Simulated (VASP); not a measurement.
Runs of VASP 6.6.1 on Hf. The structure is that of space group Im-3m (No. 229), or close to it. The cells are those of the table. This isn't the form of Hf at room conditions, which is hcp.

```tsv
cell	gap on the mesh (eV)	pressure (GPa)
a = 3.024 Å, angles 70.5, 109.5, 70.5°, 1 atom	none	-0.2
a = 2.872 Å, angles 70.5, 109.5, 70.5°, 1 atom	none	19.8
a = 2.981 Å, angles 70.5, 109.5, 70.5°, 1 atom	none	(a)
a = 2.944 Å, angles 70.5, 109.5, 70.5°, 1 atom	none	9.7
```

Alike in all rows: task single point; level PBEsol; potentials or basis VASP PAW PBE potentials, release 64 (Hf_pv); no spin polarisation; k mesh 10 × 10 × 10; cutoff (eV) 500; smearing gaussian 0.05 eV.

Estimate the missing entries.

(a) 4.8.

Caveats: the PAW data sets were made with another functional, which shifts forces and pressure a little; spin-orbit coupling is left out, which moves the levels of the heavy elements; the cell stands under pressure (at least some runs).

A k mesh can miss the band edges, and the runs leave out spin-orbit coupling on Hf.

A gap of «none» marks levels without a gap at the run's occupations.

Run times: 4 timed runs behind this (PBEsol single point) took 4.3 to 8.4 s of wall time each, on one MPI rank of Intel Xeon (Emerald Rapids) or Intel Xeon 8481C. Launch command: `mpirun -np 1 vasp_std > vasp.out`. The hosts were shared with other jobs, which can slow a run.
